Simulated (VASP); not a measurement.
# AlNi2 (P1) in VASP: further runs

The runs below take AlNi2 through single point, with PBEsol.

All numbers are computed with VASP 6.6.1; they aren't measurements. Logs are shortened: lines on timing, memory, paths and dates and some standing lists are left out, and cuts for length are marked.

### Step 1. The cell of the first run

The typed cell holds 6 atoms: a = 3.884 Å, b = 3.904 Å, c = 4.801 Å, α = 91.39°, β = 88.77°, γ = 119.73°.

### Step 2. Single point, PBEsol

File INCAR:

```
SYSTEM = AlNi2
  PREC = Accurate
  ENCUT = 520
  EDIFF = 1E-6
  ISMEAR = 0
  SIGMA = 0.1
  LREAL = .False.
  LASPH = .True.
  NELM = 60
  ALGO = Normal
  ISIF = 2
  LWAVE = .False.
  LCHARG = .False.
  GGA = PS
  NBANDS = 32
```

File KPOINTS:

```
Automatic mesh
0
Gamma
  1 1 1
  0 0 0
```

File POSCAR:

```
AlNi2
1.0
    3.8833997290      0.0035951518      0.0418942255
   -1.9385863717      3.3884637583     -0.0471705976
    0.0517010489     -0.0373684394      4.8005580549
Al Ni
2 4
Direct
    0.2941537104      0.6632884256      0.2007235568
    0.6449110229      0.3381219655      0.7998074840
    0.3446027989      0.6667203775      0.6613333698
    0.6806524236      0.3508336496      0.3190820269
    0.0036351624      0.0115259456      0.5067817283
   -0.0113019179     -0.0137502413      0.0178130097
```

Potentials or basis: VASP PAW PBE potentials, release 64 (Al, Ni).

Launch:

```sh
$ cat potpaw_PBE.64/Al/POTCAR potpaw_PBE.64/Ni/POTCAR > POTCAR
$ mpirun -np 1 vasp_gam > vasp.out
```

OUTCAR:

```text
SYSTEM = AlNi2
   PREC = Accurate
   ENCUT = 520
   EDIFF = 1E-6
   ISMEAR = 0
   LREAL = .False.
   LASPH = .True.
   NELM = 60
   ISIF = 2
   GGA = PS

 ion  position               nearest neighbor table
   1  0.294  0.663  0.201-   4 2.14   3 2.22   6 2.31   4 2.40   4 2.44   6 2.45   6 2.49   5 2.58
                             3 2.59   5 2.68   5 2.82   2 2.93   2 2.94   2 3.01
   2  0.645  0.338  0.800-   3 2.24   4 2.31   3 2.36   6 2.42   6 2.44   3 2.44   4 2.50   6 2.59
                             5 2.59   5 2.67   5 2.70   1 2.93   1 2.94   1 3.01
   3  0.345  0.667  0.661-   1 2.22   2 2.24   5 2.33   5 2.34   2 2.36   5 2.44   2 2.44   1 2.59
                             4 2.71   6 2.78   4 2.79   6 2.81   4 2.86   6 2.89
   4  0.681  0.351  0.319-   1 2.14   2 2.31   1 2.40   5 2.40   5 2.43   1 2.44   5 2.45   2 2.50
                             6 2.61   6 2.66   3 2.71   6 2.76   3 2.79   3 2.86
   5  0.004  0.012  0.507-   3 2.33   3 2.34   6 2.35   4 2.40   4 2.43   3 2.44   4 2.45   6 2.46
                             1 2.58   2 2.59   2 2.67   1 2.68   2 2.70   1 2.82
   6  0.989  0.986  0.018-   1 2.31   5 2.35   2 2.42   2 2.44   1 2.45   5 2.46   1 2.49   2 2.59
                             4 2.61   4 2.66   4 2.76   3 2.78   3 2.81   3 2.89

  LATTYP: Found a triclinic cell.
 ALAT       =     3.9100371462
 B/A-ratio  =     2.3439621663
 C/A-ratio  =     2.9858073912
 COS(alpha) =     0.0015254261
 COS(beta)  =     0.5028879697
 COS(gamma) =     0.8518179459

  Lattice vectors:

 A1 = (   1.9448133573,   3.3920589101,  -0.0052763721)
 A2 = (   3.9413277635,   6.7467493808,   4.7900053107)
 A3 = (   5.7248109885,   3.4703909407,  -9.5644982564)

Analysis of symmetry for initial positions (statically):
=====================================================================
 Subroutine PRICEL returns:
 Original cell was already a primitive cell.

 Routine SETGRP: Setting up the symmetry group for a
 triclinic supercell.

 Subroutine GETGRP returns: Found  1 space group operations
 (whereof  1 operations were pure point group operations)
 out of a pool of  2 trial point group operations.

The static configuration has the point symmetry C_1 .

Analysis of symmetry for dynamics (positions and initial velocities):
=====================================================================
 Subroutine PRICEL returns:
 Original cell was already a primitive cell.

 Routine SETGRP: Setting up the symmetry group for a
 triclinic supercell.

 Subroutine GETGRP returns: Found  1 space group operations
 (whereof  1 operations were pure point group operations)
 out of a pool of  2 trial point group operations.

The dynamic configuration has the point symmetry C_1 .

 Subroutine INISYM returns: Found  1 space group operations
[... 88 lines left out ...]
   ISYM   =      2    0-nonsym 1-usesym 2-fastsym
   POTIM  = 0.5000    time-step for ionic-motion
   TEBEG  =    0.0;   TEEND  =   0.0 temperature during run
   PSTRESS=    0.0 pullay stress
   NELECT =      46.0000    total number of electrons
   NUPDOWN=      -1.0000    fix difference up-down
   EMIN   =  10.00;   EMAX   =-10.00  energy-range for DOS
   EFERMI =   0.00;   METHOD = LEGACY
   ISMEAR =     0;   SIGMA  =   0.10  broadening in eV -4-tet -1-fermi 0-gaus
   EFERMI_NEDOS =   21; number of points for ismear=-14 and -15
   IALGO  =     38    algorithm
   IMIX   =      4    mixing-type and parameters
     AMIX     =   0.40;   BMIX     =  1.00
     AMIX_MAG =   1.60;   BMIX_MAG =  1.00
  volume/ion in A,a.u.               =      10.53        71.07
  Fermi-wavevector in a.u.,A,eV,Ry     =   1.472677  2.782956 29.508004  2.168777
  Thomas-Fermi vector in A             =   2.587662
   LORBIT       =      0    0 simple, 1 ext, 2 COOP (PROOUT), +10 PAW based schemes
   GGA     = PS    functional components
   LHFCALC =     F    Hartree Fock is set to
   AEXX    =    0.0000 exact exchange contribution
   IVDW    =     0    specifies the selected vdW correction
   LEPSILON=     F    determine dielectric tensor
   LRPA    =     F    only Hartree local field effects (RPA)
 non-spin polarized calculation
 Gauss-broadening in eV      SIGMA  =   0.10
  energy-cutoff  :      520.00
  volume of cell :       63.19
 maximum number of plane-waves:       857
 NGX is ok and might be reduce to    30
   NGX = 15   NGY = 15   NGZ = 17

 number of electron      46.0000014 magnetization

 Free energy of the ion-electron system (eV)
  ---------------------------------------------------
  ext. energy  EPLUGINS =         0.00000000
  ---------------------------------------------------
  free energy    TOTEN  =       -31.29265845 eV

  energy without entropy =      -31.29265845  energy(sigma->0) =      -31.29265845

 E-fermi :  13.6048     XC(G=0): -13.0026

 val. band max:       13.1985963420   @ k =   0.0000   0.0000   0.0000
 cond. band min:      14.0110940359   @ k =   0.0000   0.0000   0.0000
 fundamental gap:      0.8124976939
 Fermi energy:        13.6048038611

 k-point     1 :       0.0000    0.0000    0.0000
  band No.  band energies     occupation
      1      -0.2498      2.00000
      2       5.3115      2.00000
      3       5.5260      2.00000
      4       6.8857      2.00000
      5       6.9663      2.00000
      6       7.5812      2.00000
[... 24 lines left out ...]
     31      18.3634      0.00000
     32      18.8289      0.00000

------------------------ aborting loop because EDIFF is reached ----------------------------------------

  FORCE on cell =-STRESS in cart. coord.  units (eV):
  Direction    XX          YY          ZZ          XY          YZ          ZX
  --------------------------------------------------------------------------------------
  -------------------------------------------------------------------------------------
  Total       -2.2141194     -2.2400584     26.8604041      0.3805026      0.0035755     -0.8338415
  in kB      -56.1373182    -56.7949822    681.0251907      9.6473558      0.0906549    -21.1414182
  external PRESSURE =     189.3642968 kB  Pullay stress =       0.0000000 kB

 VOLUME and BASIS-vectors are now :
 -----------------------------------------------------------------------------
  energy-cutoff  :      520.00
  volume of cell :       63.19
      direct lattice vectors                 reciprocal lattice vectors
     3.883399729  0.003595152  0.041894225     0.257387564  0.147232304 -0.001625929
    -1.938586372  3.388463758 -0.047170598    -0.000297891  0.294980571  0.002299392
     0.051701049 -0.037368439  4.800558055    -0.002249135  0.001613610  0.208345898

 POSITION                                       TOTAL-FORCE (eV/Angst)
 -----------------------------------------------------------------------------------
     -0.13315      2.24109      0.94462         2.270560      0.625210     -1.235253
      1.89032      1.11815      3.85059         1.118436     -0.271577      0.810798
      0.07993      2.23568      3.15776        -1.398071      0.400956     -0.775537
      1.97962      1.17931      1.54374        -1.743943     -1.003102      1.209300
      0.01797      0.02013      2.43244         0.412251      1.255112      0.745000
      1.92850      3.34476      0.08041        -0.659233     -1.006599     -0.754308
 -----------------------------------------------------------------------------------
    total drift:                                0.000604     -0.000178     -0.000307

  FREE ENERGIE OF THE ION-ELECTRON SYSTEM (eV)
  ---------------------------------------------------
  free  energy   TOTEN  =       -31.2926584529 eV

  energy  without entropy=      -31.2926584452  energy(sigma->0) =      -31.29265845
```

OSZICAR:

```text
N       E                     dE             d eps       ncg     rms          rms(c)
DAV:   1     0.310366550692E+03    0.31037E+03   -0.21771E+04    80   0.212E+03
DAV:   2    -0.102541848673E+02   -0.32062E+03   -0.30091E+03    64   0.361E+02
DAV:   3    -0.341402983160E+02   -0.23886E+02   -0.23366E+02    80   0.124E+02
DAV:   4    -0.347545761529E+02   -0.61428E+00   -0.61275E+00    72   0.188E+01
DAV:   5    -0.347741534238E+02   -0.19577E-01   -0.19574E-01    80   0.303E+00    0.246E+01
DAV:   6    -0.357330277659E+02   -0.95887E+00   -0.45455E+01    72   0.128E+02    0.201E+01
DAV:   7    -0.316393220598E+02    0.40937E+01   -0.21815E+01    80   0.104E+02    0.680E+00
DAV:   8    -0.314302146741E+02    0.20911E+00   -0.48794E+00    88   0.521E+01    0.564E+00
DAV:   9    -0.313806391393E+02    0.49576E-01   -0.14163E+00    80   0.284E+01    0.371E+00
DAV:  10    -0.313292654932E+02    0.51374E-01   -0.45184E-01    72   0.182E+01    0.230E+00
DAV:  11    -0.312927220518E+02    0.36543E-01   -0.22824E-01    72   0.116E+01    0.490E-01
DAV:  12    -0.312938356230E+02   -0.11136E-02   -0.30622E-02    80   0.297E+00    0.389E-01
DAV:  13    -0.312927194496E+02    0.11162E-02   -0.72735E-03    72   0.221E+00    0.151E-01
DAV:  14    -0.312926772752E+02    0.42174E-04   -0.21337E-03    88   0.753E-01    0.858E-02
DAV:  15    -0.312926631227E+02    0.14153E-04   -0.31402E-04    80   0.347E-01    0.291E-02
DAV:  16    -0.312926591431E+02    0.39796E-05   -0.68577E-05    72   0.197E-01    0.114E-02
DAV:  17    -0.312926586883E+02    0.45478E-06   -0.10116E-05    64   0.518E-02    0.743E-03
DAV:  18    -0.312926584529E+02    0.23541E-06   -0.13093E-06    32   0.157E-02
   1 F= -.31292658E+02 E0= -.31292658E+02  d E =-.767260E-08
```

Run time: 14 s. Hardware: 1 thread of AMD EPYC 7R43 (Zen 3), shared host; peak memory 0.12 GiB.

What came out:

* Free energy: -31.2927 eV
* Pressure: 18.9 GPa
* Largest force: 2.659 eV/Å
* Band gap on the k mesh: 0.81 eV

Forces on the atoms (eV/Å):
```
Al   2.271  0.625 -1.235
Al   1.118 -0.272  0.811
Ni  -1.398  0.401 -0.776
Ni  -1.744 -1.003  1.209
Ni   0.412  1.255  0.745
Ni  -0.659 -1.007 -0.754
```

Stress tensor (GPa, compression positive):
```
-5.61  0.96 -2.11
 0.96 -5.68  0.01
-2.11  0.01 68.10
```

Levels at points of the mesh, in eV from the valence-band top:
| k point | band 21 | band 22 | band 23 | band 24 | band 25 | band 26 |
| --- | --- | --- | --- | --- | --- | --- |
| (0.00, 0.00, 0.00) | -1.72 | -1.67 | 0.00 | 0.81 | 1.02 | 1.90 |

Caveat: the k points lie up to 1.86 Å⁻¹ apart; the PAW data sets were made with another functional, which shifts forces and pressure a little.

### Step 3. Single point, PBEsol

File INCAR:

```
PREC = Accurate
ENCUT = 520
EDIFF = 1E-7
ISMEAR = 0
SIGMA = 0.1
LREAL = F
LASPH = T
NELM = 100
ALGO = Normal
ISIF = 2
LWAVE = F
LCHARG = F
GGA = PS
NBANDS = 32
```

File KPOINTS:

```
regular mesh
0
Gamma
  2 2 2
```

POSCAR is that of step 2.

Potentials or basis: VASP PAW PBE potentials, release 64 (Al, Ni).

Launch:

```sh
$ cat potpaw_PBE.64/Al/POTCAR potpaw_PBE.64/Ni/POTCAR > POTCAR
$ mpirun -np 1 vasp_std > vasp.out
```

Run time: 39 s. Hardware: 1 thread of AMD EPYC 7R43 (Zen 3), shared host; peak memory 0.13 GiB.

It converged, with:

```
Free energy            : -35.7051 eV
Pressure               : 14.4 GPa
Largest force          : 2.587 eV/Å
Band gap on the k mesh : zero (band 23 reaches 14.80 eV, above the bottom of band 24 at 10.45 eV)
```

Forces on the atoms (eV/Å):
```
Al   2.116  0.629 -1.348
Al   1.067 -0.411  0.855
Ni  -0.990  0.438  1.469
Ni  -1.548 -0.988 -0.279
Ni   0.055 -0.179  0.305
Ni  -0.700  0.511 -1.002
```

Stress tensor (GPa, compression positive):
```
14.50  2.84  0.08
 2.84 13.65 -1.36
 0.08 -1.36 14.92
```

Levels at points of the mesh, in eV from the Fermi level:
```
           k point  band 21  band 22  band 23  band 24  band 25  band 26
(0.00, 0.00, 0.00)    -0.37    -0.31     1.00     3.47     3.69     4.35
(0.50, 0.00, 0.00)    -0.44    -0.37    -0.25    -0.04     1.41     2.16
(0.00, 0.50, 0.00)    -0.46    -0.32    -0.22    -0.03     1.24     2.22
(0.50, 0.50, 0.00)    -0.48    -0.43    -0.35    -0.04     1.65     2.41
(0.00, 0.00, 0.50)    -0.46    -0.42     4.31     4.36     4.50     4.84
(0.50, 0.00, 0.50)    -0.40    -0.38    -0.08     0.05     1.81     2.34
(0.00, 0.50, 0.50)    -0.41    -0.33    -0.06     0.05     1.90     2.37
(0.50, 0.50, 0.50)    -0.53    -0.41    -0.04     0.13     1.81     2.30
```

Caveat: the k points lie up to 0.93 Å⁻¹ apart; the PAW data sets were made with another functional, which shifts forces and pressure a little. Spin polarisation is off, so any magnetic state and its effect on volume and gap are missing.
